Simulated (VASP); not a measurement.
# Sb in VASP: a series of runs

Sb is run at these levels: PBE, r2SCAN; tasks: single point.

All numbers are computed with VASP 6.6.1; they aren't measurements. Logs are shortened: lines on timing, memory, paths and dates and some standing lists are left out, and cuts for length are marked.

### 1 The cell of the first run

The cell holds a slab with vacuum, 2 atoms: a = 4.105 Å, b = 4.105 Å, c = 26.855 Å, α = 90.00°, β = 90.00°, γ = 120.00°.

### 2 Single point, PBE

Input file INCAR:

```
PREC     = Accurate       # precision mode
ENCUT    = 400            # plane-wave cutoff, eV
EDIFF    = 1E-6           # SCF threshold, eV
ISMEAR   = -1             # smearing method
SIGMA    = 0.02           # smearing width, eV
LREAL    = False          # projectors in reciprocal space
LASPH    = True           # aspherical terms in the spheres
NELM     = 120            # most SCF steps
ALGO     = Normal         # electronic algorithm
ISIF     = 2              # what is computed and relaxed
LWAVE    = False          # write WAVECAR
LCHARG   = True           # write CHGCAR
LDIPOL   = True         
IDIPOL   = 3            
DIPOL    = 0.5 0.5 0.345
GGA      = PE             # functional
LELF     = True           # ELF
LVHAR    = True         
LVACPOTAV= True         
NBANDS   = 12             # bands
GGA_COMPAT= False        
NELMDL   = -8
```

Input file KPOINTS:

```
regular mesh
0
Gamma
  12 12 1
```

Input file POSCAR:

```
Sb
1.0
    4.1051829493      0.0000000000      0.0000000000
   -2.0525914747      3.5551927213      0.0000000000
    0.0000000000      0.0000000000     26.8552477996
Sb
2
Direct
    0.3333333333      0.6666666667      0.3149797942
    0.6666666667      0.3333333333      0.3749272228
```

Potentials or basis: VASP PAW PBE potentials, release 64 (Sb).

Run with:

```console
$ cat potpaw_PBE.64/Sb/POTCAR > POTCAR
$ mpirun -np 1 vasp_std > vasp.out
```

OUTCAR:

```text
PREC = Accurate
   ENCUT = 400
   EDIFF = 1E-6
   ISMEAR = -1
   LREAL = False
   LASPH = True
   NELM = 120
   ISIF = 2
   GGA = PE
   NELMDL = -8

 ion  position               nearest neighbor table
   1  0.333  0.667  0.315-   2 2.87   2 2.87   2 2.87
   2  0.667  0.333  0.375-   1 2.87   1 2.87   1 2.87

  LATTYP: Found a hexagonal cell.
 ALAT       =     4.1051829493
 C/A-ratio  =     6.5417907390

  Lattice vectors:

 A1 = (   4.1051829493,   0.0000000000,   0.0000000000)
 A2 = (  -2.0525914747,   3.5551927213,   0.0000000000)
 A3 = (   0.0000000000,   0.0000000000,  26.8552477996)

Analysis of symmetry for initial positions (statically):
=====================================================================
 Subroutine PRICEL returns:
 Original cell was already a primitive cell.

 Routine SETGRP: Setting up the symmetry group for a
 hexagonal supercell.

 Subroutine GETGRP returns: Found 12 space group operations
 (whereof  6 operations were pure point group operations)
 out of a pool of 24 trial point group operations.

The static configuration has the point symmetry C_3v.
 The point group associated with its full space group is D_3d.

Analysis of symmetry for dynamics (positions and initial velocities):
=====================================================================
 Subroutine PRICEL returns:
 Original cell was already a primitive cell.

 Routine SETGRP: Setting up the symmetry group for a
 hexagonal supercell.

 Subroutine GETGRP returns: Found 12 space group operations
 (whereof  6 operations were pure point group operations)
 out of a pool of 24 trial point group operations.

The dynamic configuration has the point symmetry C_3v.
 The point group associated with its full space group is D_3d.

 Subroutine INISYM returns: Found 12 space group operations
 (whereof  6 operations are pure point group operations),
 and found     1 'primitive' translations

----------------------------------------------------------------------------------------

                                     Primitive cell

  volume of cell :     391.9447

  direct lattice vectors                    reciprocal lattice vectors
     4.105182949  0.000000000  0.000000000     0.243594503  0.140639352  0.000000000
    -2.052591475  3.555192721  0.000000000     0.000000000  0.281278704  0.000000000
     0.000000000  0.000000000 26.855247800     0.000000000  0.000000000  0.037236670

  length of vectors
     4.105182949  4.105182949 26.855247800     0.281278704  0.281278704  0.037236670

  position of ions in fractional coordinates (direct lattice)
     0.333333333  0.666666667  0.314979794
     0.666666667  0.333333333  0.374927223

  ion indices of the primitive-cell ions
   primitive index   ion index
                 1           1
                 2           2

----------------------------------------------------------------------------------------

 KPOINTS: regular mesh

Automatic generation of k-mesh.
 Grid dimensions read from file:
 generate k-points for:   12   12    1

 Generating k-lattice:

  Cartesian coordinates                     Fractional coordinates (reciprocal lattice)
     0.020299542  0.011719946  0.000000000     0.083333333 -0.000000000  0.000000000
     0.000000000  0.023439892  0.000000000     0.000000000  0.083333333  0.000000000
     0.000000000  0.000000000  0.037236670     0.000000000  0.000000000  1.000000000

  Length of vectors
     0.023439892  0.023439892  0.037236670

  Shift w.r.t. Gamma in fractional coordinates (k-lattice)
     0.000000000  0.000000000  0.000000000

 Subroutine IBZKPT returns following result:
 ===========================================

 Found     19 irreducible k-points:

 Following reciprocal coordinates:
            Coordinates               Weight
  0.000000  0.000000  0.000000      1.000000
  0.083333  0.000000  0.000000      6.000000
  0.166667  0.000000  0.000000      6.000000
  0.250000  0.000000  0.000000      6.000000
  0.333333  0.000000  0.000000      6.000000
  0.416667  0.000000  0.000000      6.000000
[... 11 lines left out ...]
  0.333333  0.250000  0.000000     12.000000
  0.333333  0.333333  0.000000      2.000000
   k-points           NKPTS =     19   k-points in BZ     NKDIM =     19   number of bands    NBANDS=     12
   number of dos      NEDOS =    301   number of ions     NIONS =      2
   total plane-waves  NPLWV = 141120
   dimension x,y,z NGX =    28 NGY =   28 NGZ =  180
   dimension x,y,z NGXF=    56 NGYF=   56 NGZF=  360
   ions per type =               2
   NGX,Y,Z   is equivalent  to a cutoff of  11.34, 11.34, 11.14 a.u.
   NGXF,Y,Z  is equivalent  to a cutoff of  22.68, 22.68, 22.29 a.u.
 SYSTEM =  unknown system
   PREC   = accura    normal or accurate (medium, high low for compatibility)
   ISTART =      0    job   : 0-new  1-cont  2-samecut
   ICHARG =      2    charge: 1-file 2-atom 10-const
   ISPIN  =      1    spin polarized calculation?
   LNONCOLLINEAR =      F non collinear calculations
   LSORBIT =      F    spin-orbit coupling
   LASPH  =      T    aspherical Exc in radial PAW
   ENCUT  =  400.0 eV  29.40 Ry    5.42 a.u.   6.69  6.69 43.79*2*pi/ulx,y,z
   NELM   =    120;   NELMIN=  2; NELMDL= -8     # of ELM steps
   EDIFF  = 0.1E-05   stopping-criterion for ELM
   LREAL  =      F    real-space projection
   EDIFFG = 0.1E-04   stopping-criterion for IOM
   NSW    =      0    number of steps for IOM
   IBRION =     -1    ionic relax: 0-MD 1-quasi-New 2-CG
   NFREE  =      0    steps in history (QN), initial steepest desc. (CG)
   ISIF   =      2    stress and relaxation
   ISYM   =      2    0-nonsym 1-usesym 2-fastsym
   POTIM  = 0.5000    time-step for ionic-motion
   TEBEG  =    0.0;   TEEND  =   0.0 temperature during run
   PSTRESS=    0.0 pullay stress
   NELECT =      10.0000    total number of electrons
   NUPDOWN=      -1.0000    fix difference up-down
   EMIN   =  10.00;   EMAX   =-10.00  energy-range for DOS
   EFERMI =   0.00;   METHOD = LEGACY
   ISMEAR =    -1;   SIGMA  =   0.02  broadening in eV -4-tet -1-fermi 0-gaus
   EFERMI_NEDOS =   21; number of points for ismear=-14 and -15
   IALGO  =     38    algorithm
   IMIX   =      4    mixing-type and parameters
     AMIX     =   0.40;   BMIX     =  1.00
     AMIX_MAG =   1.60;   BMIX_MAG =  1.00
  volume/ion in A,a.u.               =     195.97      1322.49
  Fermi-wavevector in a.u.,A,eV,Ry     =   0.481948  0.910749  3.160274  0.232274
  Thomas-Fermi vector in A             =   1.480314
   LORBIT       =      0    0 simple, 1 ext, 2 COOP (PROOUT), +10 PAW based schemes
   GGA     = PE    functional components
   LHFCALC =     F    Hartree Fock is set to
   AEXX    =    0.0000 exact exchange contribution
   IVDW    =     0    specifies the selected vdW correction
   LEPSILON=     F    determine dielectric tensor
   LRPA    =     F    only Hartree local field effects (RPA)
 non-spin polarized calculation
  energy-cutoff  :      400.00
  volume of cell :      391.94
 maximum number of plane-waves:      7163
 NGX is ok and might be reduce to    28

 dipolmoment           0.000000      0.000000     -0.000007 electrons x Angstroem

 number of electron      10.0000000 magnetization

 dipolmoment           0.000000      0.000000      0.000001 electrons x Angstroem

 Free energy of the ion-electron system (eV)
  ---------------------------------------------------
  ext. energy  EPLUGINS =         0.00000000
  ---------------------------------------------------
  free energy    TOTEN  =        -8.09902929 eV

  energy without entropy =       -8.09902929  energy(sigma->0) =       -8.09902929

 E-fermi :  -2.7782     XC(G=0):  -2.0073

 val. band max:       -3.1827664176   @ k =   0.0000   0.0000   0.0000
 cond. band min:      -1.8186751501   @ k =   0.3333   0.0000   0.0000
 fundamental gap:      1.3640912675
 Fermi energy:        -2.7781831884

 k-point     1 :       0.0000    0.0000    0.0000
  band No.  band energies     occupation
      1     -14.5080      2.00000
      2      -9.3370      2.00000
      3      -3.6438      2.00000
      4      -3.1828      2.00000
      5      -3.1828      2.00000
      6      -1.5791      0.00000
      7      -0.3111      0.00000
      8      -0.3111      0.00000
      9       1.2113      0.00000
     10       1.4874      0.00000
     11       1.9346      0.00000
     12       2.2309      0.00000

 k-point     2 :       0.0833    0.0000    0.0000
  band No.  band energies     occupation
      1     -14.4333      2.00000
      2      -9.3356      2.00000
      3      -3.9156      2.00000
      4      -3.6118      2.00000
      5      -3.3547      2.00000
      6      -1.0646      0.00000
      7      -0.3988      0.00000
      8      -0.1377      0.00000
      9       1.3081      0.00000
     10       1.5698      0.00000
     11       2.0158      0.00000
     12       2.3147      0.00000

 k-point     3 :       0.1667    0.0000    0.0000
  band No.  band energies     occupation
      1     -14.2115      2.00000
      2      -9.3688      2.00000
      3      -4.9884      2.00000
      4      -3.7365      2.00000
      5      -3.5500      2.00000
      6      -1.3339      0.00000
      7       0.2048      0.00000
      8       0.2052      0.00000
      9       1.5495      0.00000
     10       1.8095      0.00000
     11       2.2493      0.00000
     12       2.5559      0.00000
[... 211 lines left out ...]
 k-point    18 :       0.3333    0.2500    0.0000
  band No.  band energies     occupation
      1     -12.1591      2.00000
      2     -11.1659      2.00000
      3      -6.5526      2.00000
      4      -5.2553      2.00000
      5      -4.5334      2.00000
      6      -1.3416      0.00000
      7       0.2007      0.00000
      8       0.6587      0.00000
      9       3.1284      0.00000
     10       3.7549      0.00000
     11       4.0251      0.00000
     12       4.3340      0.00000

 k-point    19 :       0.3333    0.3333    0.0000
  band No.  band energies     occupation
      1     -11.6527      2.00000
      2     -11.6527      2.00000
      3      -6.7285      2.00000
      4      -4.8845      2.00000
      5      -4.8845      2.00000
      6      -1.5406      0.00000
      7       0.5798      0.00000
      8       0.5798      0.00000
      9       3.5338      0.00000
     10       4.1502      0.00000
     11       4.1502      0.00000
     12       4.6054      0.00000

------------------------ aborting loop because EDIFF is reached ----------------------------------------

 vacuum level on the upper side and lower side of the slab       (xc-potential included)        -0.132        -0.129

  FORCE on cell =-STRESS in cart. coord.  units (eV):
  Direction    XX          YY          ZZ          XY          YZ          ZX
  --------------------------------------------------------------------------------------
  -------------------------------------------------------------------------------------
  Total        0.3970243      0.3970243      0.5875437     -0.0000000      0.0000000     -0.0000000
  in kB        1.6229416      1.6229416      2.4017395     -0.0000000      0.0000000     -0.0000000
  external PRESSURE =       1.8825409 kB  Pullay stress =       0.0000000 kB

 VOLUME and BASIS-vectors are now :
 -----------------------------------------------------------------------------
  energy-cutoff  :      400.00
  volume of cell :      391.94
      direct lattice vectors                 reciprocal lattice vectors
     4.105182949  0.000000000  0.000000000     0.243594503  0.140639352  0.000000000
    -2.052591475  3.555192721  0.000000000     0.000000000  0.281278704  0.000000000
     0.000000000  0.000000000 26.855247800     0.000000000  0.000000000  0.037236670

 POSITION                                       TOTAL-FORCE (eV/Angst)
 -----------------------------------------------------------------------------------
     -0.00000      2.37013      8.45886        -0.000000     -0.000000     -0.368083
      2.05259      1.18506     10.06876         0.000000      0.000000      0.368083
 -----------------------------------------------------------------------------------
    total drift:                                0.000000     -0.000000      0.000008

  FREE ENERGIE OF THE ION-ELECTRON SYSTEM (eV)
  ---------------------------------------------------
  free  energy   TOTEN  =        -8.0990292877 eV

  energy  without entropy=       -8.0990292877  energy(sigma->0) =       -8.09902929

 vacuum level on the upper side and lower side of the slab         1.767         1.767
```

It took 1.9 min on 1 thread of Intel Xeon (Emerald Rapids), shared host; peak memory 0.36 GiB.

Results:

- Free energy: -8.0990 eV
- Largest force: 0.368 eV/Å
- Band gap on the k mesh: 1.36 eV (least direct gap 1.60 eV)
- Ionisation potential of the upper face: 4.95 eV

Forces in eV/Å, atoms in the order of the input:
```
Sb   0.000  0.000 -0.368
Sb   0.000  0.000  0.368
```

Caveat: spin-orbit coupling is left out, which moves the levels of the heavy elements.

### 3 Single point, r2SCAN (strain -2.0%)

Input file POSCAR:

```
Sb
1.0
    4.0230792904      0.0000000000      0.0000000000
   -2.0115396452      3.4840888669      0.0000000000
    0.0000000000      0.0000000000     26.8552477996
Sb
2
Direct
    0.3333333333      0.6666666667      0.3144560918
    0.6666666667      0.3333333333      0.3754509252
```

Input file INCAR.step1:

```
PREC = Accurate
ENCUT = 440
ISMEAR = 0
SIGMA = 0.01
LREAL = False
LASPH = True
NELM = 120
LDIPOL = True
IDIPOL = 3
DIPOL = 0.5 0.5 0.345
NBANDS = 12
GGA = PE
ALGO = Normal
EDIFF = 1E-5
LWAVE = True
LCHARG = False
GGA_COMPAT = False
NELMDL = -8
```

Input file INCAR.step2:

```
PREC = Accurate
ENCUT = 440
EDIFF = 1E-6
ISMEAR = 0
SIGMA = 0.01
LREAL = False
LASPH = True
NELM = 120
ALGO = Normal
ISIF = 2
LWAVE = False
LCHARG = False
LDIPOL = True
IDIPOL = 3
DIPOL = 0.5 0.5 0.345
METAGGA = R2SCAN
LMIXTAU = True
NBANDS = 12
ISTART = 1
GGA_COMPAT = False
```

Input file KPOINTS:

```
Automatic mesh
0
Gamma
  12 12 1
```

Potentials or basis: VASP PAW PBE potentials, release 64 (Sb).

Run with:

```console
$ cat potpaw_PBE.64/Sb/POTCAR > POTCAR
$ cp INCAR.step1 INCAR
$ mpirun -np 1 vasp_std > vasp.out
$ cp INCAR.step2 INCAR
$ mpirun -np 1 vasp_std > vasp.out
```

Run time: 7.8 min. Hardware: 1 thread of Intel Xeon 8481C, shared host; peak memory 0.42 GiB.

The run converged. Its results:

```yaml
Free_energy: -51.2141 eV
Largest_force: 0.136 eV/Å
Band_gap_on_the_k_mesh: 1.41 eV (least direct gap 2.16 eV)
```

Forces on the atoms (eV/Å):
```
Sb   0.000  0.000 -0.136
Sb   0.000  0.000  0.136
```

Levels at points of the mesh, in eV from the valence-band top:
```csv
k point,band 3,band 4,band 5,band 6,band 7,band 8
"(0.00, 0.00, 0.00)",-0.85,0.00,0.00,2.16,3.04,3.04
"(0.50, 0.00, 0.00)",-3.29,-1.78,-1.71,1.84,2.55,3.85
```

Caveat: the cell differs from its parent crystal (strain -2.0%); the PAW data sets were made with another functional, which shifts forces and pressure a little; spin-orbit coupling is left out, which moves the levels of the heavy elements.
